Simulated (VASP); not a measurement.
# Si (Fd-3m) in VASP: single point with r2SCAN

Aim: the single point of Si with r2SCAN.

Program: VASP 6.6.1. These are calculated values, not measurements. Logs are shortened: lines on timing, memory, paths and dates and some standing lists are left out, and cuts for length are marked.

### Step 1. The cell of the first run

The structure is cubic, space group Fd-3m (No. 227). The conventional cell has a = 5.444 Å, b = 5.444 Å, c = 5.444 Å, α = 90.00°, β = 90.00°, γ = 90.00°. Within 3.1 Å of Si (site symmetry -43m) lie 4 Si at 2.36 Å.

### Step 2. Single point, r2SCAN

Input file POSCAR:

```
Si
1.0
    0.0000000000      2.7219898878      2.7219898878
    2.7219898878      0.0000000000      2.7219898878
    2.7219898878      2.7219898878      0.0000000000
Si
2
Direct
    0.0000000000      0.0000000000      0.0000000000
    0.2500000000      0.2500000000      0.2500000000
```

Input file INCAR.step1:

```
SYSTEM = Si
PREC     = Accurate       ! precision mode
ENCUT    = 550            ! plane-wave cutoff, eV
ISMEAR   = 0              ! smearing method
SIGMA    = 0.02           ! smearing width, eV
LREAL    = .False.        ! projectors in reciprocal space
LASPH    = .True.         ! aspherical terms in the spheres
NELM     = 120            ! most SCF steps
NBANDS   = 11             ! bands
GGA      = PE             ! functional
ALGO     = Normal         ! electronic algorithm
EDIFF    = 1E-5           ! SCF threshold, eV
LWAVE    = .True.         ! write WAVECAR
LCHARG   = .False.        ! write CHGCAR
GGA_COMPAT= .False.
```

Input file INCAR.step2:

```
SYSTEM = Si
PREC     = Accurate       ! precision mode
ENCUT    = 550            ! plane-wave cutoff, eV
EDIFF    = 1E-6           ! SCF threshold, eV
ISMEAR   = 0              ! smearing method
SIGMA    = 0.02           ! smearing width, eV
LREAL    = .False.        ! projectors in reciprocal space
LASPH    = .True.         ! aspherical terms in the spheres
NELM     = 120            ! most SCF steps
ALGO     = Normal         ! electronic algorithm
ISIF     = 2              ! what is computed and relaxed
LWAVE    = .False.        ! write WAVECAR
LCHARG   = .False.        ! write CHGCAR
METAGGA  = R2SCAN         ! meta-GGA
LMIXTAU  = .True.       
NBANDS   = 11             ! bands
ISTART   = 1            
GGA_COMPAT= .False.
```

Input file KPOINTS:

```
regular mesh
0
Gamma
  8 8 8
  0 0 0
```

Potentials or basis: VASP PAW PBE potentials, release 64 (Si).

Run with:

```sh
$ cat potpaw_PBE.64/Si/POTCAR > POTCAR
$ cp INCAR.step1 INCAR
$ mpirun -np 1 vasp_std > vasp.out
$ cp INCAR.step2 INCAR
$ mpirun -np 1 vasp_std > vasp.out
```

OUTCAR:

```text
SYSTEM = Si
   PREC = Accurate
   ENCUT = 550
   EDIFF = 1E-6
   ISMEAR = 0
   LREAL = .False.
   LASPH = .True.
   NELM = 120
   ISIF = 2
   METAGGA = R2SCAN
   ISTART = 1

 ion  position               nearest neighbor table
   1  0.000  0.000  0.000-   2 2.36   2 2.36   2 2.36   2 2.36
   2  0.250  0.250  0.250-   1 2.36   1 2.36   1 2.36   1 2.36

  LATTYP: Found a face centered cubic cell.
 ALAT       =     5.4439797756

  Lattice vectors:

 A1 = (   0.0000000000,   2.7219898878,   2.7219898878)
 A2 = (   2.7219898878,   0.0000000000,   2.7219898878)
 A3 = (   2.7219898878,   2.7219898878,   0.0000000000)

Analysis of symmetry for initial positions (statically):
=====================================================================
 Subroutine PRICEL returns:
 Original cell was already a primitive cell.

 Routine SETGRP: Setting up the symmetry group for a
 face centered cubic supercell.

 Subroutine GETGRP returns: Found 48 space group operations
 (whereof 24 operations were pure point group operations)
 out of a pool of 48 trial point group operations.

The static configuration has the point symmetry T_d .
 The point group associated with its full space group is O_h .

Analysis of symmetry for dynamics (positions and initial velocities):
=====================================================================
 Subroutine PRICEL returns:
 Original cell was already a primitive cell.

 Routine SETGRP: Setting up the symmetry group for a
 face centered cubic supercell.

 Subroutine GETGRP returns: Found 48 space group operations
 (whereof 24 operations were pure point group operations)
 out of a pool of 48 trial point group operations.

The dynamic configuration has the point symmetry T_d .
 The point group associated with its full space group is O_h .

 Subroutine INISYM returns: Found 48 space group operations
 (whereof 24 operations are pure point group operations),
 and found     1 'primitive' translations

----------------------------------------------------------------------------------------

                                     Primitive cell

  volume of cell :      40.3357

  direct lattice vectors                    reciprocal lattice vectors
     0.000000000  2.721989888  2.721989888    -0.183689147  0.183689147  0.183689147
     2.721989888  0.000000000  2.721989888     0.183689147 -0.183689147  0.183689147
     2.721989888  2.721989888  0.000000000     0.183689147  0.183689147 -0.183689147

  length of vectors
     3.849475016  3.849475016  3.849475016     0.318158935  0.318158935  0.318158935

  position of ions in fractional coordinates (direct lattice)
     0.000000000  0.000000000  0.000000000
     0.250000000  0.250000000  0.250000000

  ion indices of the primitive-cell ions
   primitive index   ion index
                 1           1
                 2           2

----------------------------------------------------------------------------------------

 KPOINTS: regular mesh

Automatic generation of k-mesh.
 Grid dimensions read from file:
 generate k-points for:    8    8    8

 Generating k-lattice:

  Cartesian coordinates                     Fractional coordinates (reciprocal lattice)
    -0.022961143  0.022961143  0.022961143     0.125000000  0.000000000  0.000000000
     0.022961143 -0.022961143  0.022961143     0.000000000  0.125000000  0.000000000
     0.022961143  0.022961143 -0.022961143     0.000000000  0.000000000  0.125000000

  Length of vectors
     0.039769867  0.039769867  0.039769867

  Shift w.r.t. Gamma in fractional coordinates (k-lattice)
     0.000000000  0.000000000  0.000000000

 Subroutine IBZKPT returns following result:
 ===========================================

 Found     29 irreducible k-points:

 Following reciprocal coordinates:
            Coordinates               Weight
  0.000000  0.000000  0.000000      1.000000
  0.125000  0.000000  0.000000      8.000000
  0.250000  0.000000  0.000000      8.000000
  0.375000  0.000000  0.000000      8.000000
  0.500000  0.000000  0.000000      4.000000
  0.125000  0.125000  0.000000      6.000000
[... 16 lines left out ...]
  0.500000  0.250000  0.125000     48.000000
 -0.375000  0.250000  0.125000     24.000000
 [... further k-points ...]
   k-points           NKPTS =     29   k-points in BZ     NKDIM =     29   number of bands    NBANDS=     11
   number of dos      NEDOS =    301   number of ions     NIONS =      2
   total plane-waves  NPLWV =  27000
   dimension x,y,z NGX =    30 NGY =   30 NGZ =   30
   dimension x,y,z NGXF=    60 NGYF=   60 NGZF=   60
   ions per type =               2
   NGX,Y,Z   is equivalent  to a cutoff of  12.96, 12.96, 12.96 a.u.
   NGXF,Y,Z  is equivalent  to a cutoff of  25.91, 25.91, 25.91 a.u.
 SYSTEM =  Si
   PREC   = accura    normal or accurate (medium, high low for compatibility)
   ISTART =      1    job   : 0-new  1-cont  2-samecut
   ICHARG =      0    charge: 1-file 2-atom 10-const
   ISPIN  =      1    spin polarized calculation?
   LNONCOLLINEAR =      F non collinear calculations
   LSORBIT =      F    spin-orbit coupling
   LASPH  =      T    aspherical Exc in radial PAW
   ENCUT  =  550.0 eV  40.42 Ry    6.36 a.u.   7.36  7.36  7.36*2*pi/ulx,y,z
   NELM   =    120;   NELMIN=  2; NELMDL=  0     # of ELM steps
   EDIFF  = 0.1E-05   stopping-criterion for ELM
   LREAL  =      F    real-space projection
   EDIFFG = 0.1E-04   stopping-criterion for IOM
   NSW    =      0    number of steps for IOM
   IBRION =     -1    ionic relax: 0-MD 1-quasi-New 2-CG
   NFREE  =      0    steps in history (QN), initial steepest desc. (CG)
   ISIF   =      2    stress and relaxation
   ISYM   =      2    0-nonsym 1-usesym 2-fastsym
   POTIM  = 0.5000    time-step for ionic-motion
   TEBEG  =    0.0;   TEEND  =   0.0 temperature during run
   PSTRESS=    0.0 pullay stress
   NELECT =       8.0000    total number of electrons
   NUPDOWN=      -1.0000    fix difference up-down
   EMIN   =  10.00;   EMAX   =-10.00  energy-range for DOS
   EFERMI =   0.00;   METHOD = LEGACY
   ISMEAR =     0;   SIGMA  =   0.02  broadening in eV -4-tet -1-fermi 0-gaus
   EFERMI_NEDOS =   21; number of points for ismear=-14 and -15
   IALGO  =     38    algorithm
   IMIX   =      4    mixing-type and parameters
     AMIX     =   0.40;   BMIX     =  1.00
     AMIX_MAG =   1.60;   BMIX_MAG =  1.00
  volume/ion in A,a.u.               =      20.17       136.10
  Fermi-wavevector in a.u.,A,eV,Ry     =   0.954718  1.804155 12.401519  0.911486
  Thomas-Fermi vector in A             =   2.083490
   LORBIT       =      0    0 simple, 1 ext, 2 COOP (PROOUT), +10 PAW based schemes
   METAGGA = R2SCAN    functional components
   LHFCALC =     F    Hartree Fock is set to
   AEXX    =    0.0000 exact exchange contribution
   IVDW    =     0    specifies the selected vdW correction
   LEPSILON=     F    determine dielectric tensor
   LRPA    =     F    only Hartree local field effects (RPA)
 non-spin polarized calculation
 Gauss-broadening in eV      SIGMA  =   0.02
  energy-cutoff  :      550.00
  volume of cell :       40.34
 maximum number of plane-waves:      1243
 NGX is ok and might be reduce to    30

 number of electron       8.0000001 magnetization

 Free energy of the ion-electron system (eV)
  ---------------------------------------------------
  ext. energy  EPLUGINS =         0.00000000
  ---------------------------------------------------
  free energy    TOTEN  =       -17.54696485 eV

  energy without entropy =      -17.54696485  energy(sigma->0) =      -17.54696485

 E-fermi :   5.8213     XC(G=0):  -9.8252

 val. band max:        5.6645503879   @ k =   0.0000   0.0000   0.0000
 cond. band min:       6.4900279798   @ k =   0.3750   0.3750   0.0000
 fundamental gap:      0.8254775919
 Fermi energy:         5.8212969645

 k-point     1 :       0.0000    0.0000    0.0000
  band No.  band energies     occupation
      1      -6.8096      2.00000
      2       5.6645      2.00000
      3       5.6645      2.00000
      4       5.6646      2.00000
      5       8.4194      0.00000
      6       8.4194      0.00000
      7       8.4194      0.00000
      8       9.5636      0.00000
      9      13.7871      0.00000
     10      13.7871      0.00000
     11      14.3331      0.00000

 k-point     2 :       0.1250    0.0000    0.0000
  band No.  band energies     occupation
      1      -6.5960      2.00000
      2       4.0314      2.00000
      3       5.3616      2.00000
      4       5.3616      2.00000
      5       8.4472      0.00000
      6       8.8659      0.00000
      7       8.8660      0.00000
      8      10.8766      0.00000
      9      13.3116      0.00000
     10      13.3116      0.00000
     11      15.1210      0.00000

 k-point     3 :       0.2500    0.0000    0.0000
  band No.  band energies     occupation
      1      -5.9732      2.00000
      2       1.6080      2.00000
      3       4.8646      2.00000
      4       4.8646      2.00000
      5       8.0080      0.00000
      6       9.4175      0.00000
      7       9.4175      0.00000
      8      13.1590      0.00000
      9      13.2890      0.00000
     10      13.2890      0.00000
     11      15.3429      0.00000

 k-point     4 :       0.3750    0.0000    0.0000
  band No.  band energies     occupation
      1      -5.0398      2.00000
      2      -0.5017      2.00000
      3       4.5174      2.00000
      4       4.5174      2.00000
      5       7.6495      0.00000
      6       9.3688      0.00000
      7       9.3688      0.00000
      8      14.1470      0.00000
      9      14.7558      0.00000
     10      14.7558      0.00000
     11      16.0714      0.00000
[... 239 lines left out ...]
 k-point    22 :       0.3750    0.2500    0.1250
  band No.  band energies     occupation
      1      -5.4189      2.00000
      2       1.2310      2.00000
      3       2.8535      2.00000
      4       4.1746      2.00000
      5       8.3545      0.00000
      6       9.9274      0.00000
      7      10.1810      0.00000
      8      11.5377      0.00000
      9      13.9638      0.00000
     10      16.5777      0.00000
     11      17.5039      0.00000

 k-point    23 :       0.5000    0.2500    0.1250
  band No.  band energies     occupation
      1      -4.4905      2.00000
      2      -0.3948      2.00000
      3       2.2284      2.00000
      4       3.6516      2.00000
      5       8.8222      0.00000
      6       9.5293      0.00000
      7      11.0726      0.00000
      8      12.0026      0.00000
      9      15.2577      0.00000
     10      16.0317      0.00000
     11      18.3983      0.00000

 k-point    24 :      -0.3750    0.2500    0.1250
  band No.  band energies     occupation
      1      -3.8104      2.00000
      2      -1.3818      2.00000
      3       2.0971      2.00000
      4       3.4110      2.00000
      5       9.0419      0.00000
      6       9.0765      0.00000
      7      11.9829      0.00000
      8      13.2548      0.00000
      9      13.5738      0.00000
     10      16.8948      0.00000
     11      18.0927      0.00000

 [... further k-points ...]
[... 5 lines left out ...]
  --------------------------------------------------------------------------------------
  -------------------------------------------------------------------------------------
  Total       -0.0546589     -0.0546589     -0.0546589     -0.0000000      0.0000000     -0.0000000
  in kB       -2.1711114     -2.1711114     -2.1711114     -0.0000000      0.0000000     -0.0000000
  external PRESSURE =      -2.1711114 kB  Pullay stress =       0.0000000 kB

 VOLUME and BASIS-vectors are now :
 -----------------------------------------------------------------------------
  energy-cutoff  :      550.00
  volume of cell :       40.34
      direct lattice vectors                 reciprocal lattice vectors
     0.000000000  2.721989888  2.721989888    -0.183689147  0.183689147  0.183689147
     2.721989888  0.000000000  2.721989888     0.183689147 -0.183689147  0.183689147
     2.721989888  2.721989888  0.000000000     0.183689147  0.183689147 -0.183689147

 POSITION                                       TOTAL-FORCE (eV/Angst)
 -----------------------------------------------------------------------------------
      0.00000      0.00000      0.00000         0.000000      0.000000      0.000000
      1.36099      1.36099      1.36099        -0.000000     -0.000000     -0.000000
 -----------------------------------------------------------------------------------
    total drift:                               -0.000000     -0.000000     -0.000000

  FREE ENERGIE OF THE ION-ELECTRON SYSTEM (eV)
  ---------------------------------------------------
  free  energy   TOTEN  =       -17.5469648544 eV

  energy  without entropy=      -17.5469648544  energy(sigma->0) =      -17.54696485
```

Wall time 46 s (1 thread of Intel Xeon (Emerald Rapids), shared host); peak memory 0.16 GiB.

Results:

```yaml
Free_energy: -17.5470 eV
Pressure: -0.2 GPa
Band_gap_on_the_k_mesh: 0.83 eV (least direct gap 2.75 eV)
```

Caveat: the PAW data sets were made with another functional, which shifts forces and pressure a little. A k mesh can miss the band edges.
